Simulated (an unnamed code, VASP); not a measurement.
## WS2 in VASP and in the unnamed code

```
W S
1.0
     3.26504    0.00000    0.00000
    -1.63252    2.82761    0.00000
     0.00000    0.00000   12.86580
W S
2 4
Direct
  0.33333 0.66667 0.25000
  0.66667 0.33333 0.75000
  0.66667 0.33333 0.36926
  0.66667 0.33333 0.13074
  0.33333 0.66667 0.86926
  0.33333 0.66667 0.63074
```

Change from the starting cell: hydrostatic strain +3.0%.

Alike in both runs: task single point; functional PBE; k mesh 12 × 12 × 2; occupations fermi-dirac, width 0.02 eV; no spin polarisation.

|  | VASP | unnamed code |
| --- | --- | --- |
| version | VASP 6.6.1 | unnamed code |
| potentials or method | VASP PAW PBE potentials, release 64 (W_sv, S) | plane waves, PAW |
| plane-wave cutoff (eV) | 520 | 420 |
| valence electrons in the cell | 52 | 52 |

|  | VASP | unnamed code | unnamed code less VASP |
| --- | --- | --- | --- |
| pressure (GPa) | -2.8 | -2.8 | +0.04 |
| traceless stress, the component that is largest in VASP (GPa) | 5.10 | 5.10 | -0.003 |
| rms of the force components (eV/Å) | 0.076 | 0.075 | -0.0006 |

Atom by atom the forces differ by 0.001 eV/Å (rms over components).

Neither program's run includes spin-orbit coupling.

Time and hardware:

|  | VASP | unnamed code |
| --- | --- | --- |
| wall time | not given | 3.1 s |
| run on | 1 core | 2 threads |
| processor | Intel Xeon 6975P-C (Granite Rapids) | AMD EPYC 7R13 (Zen 3) |
| launch command | `mpirun -np 1 vasp_std > vasp.out` | `dft run input.yaml --threads 2 --pin off --max-ram 29491MiB --backend cpu --events-out ev --progress --plain --runs-dir out` |

Each time is that of a single run on a shared host, so it is rough. A time includes anything else that the run computed. The unnamed code was a development build. These times show the scale of the cost.
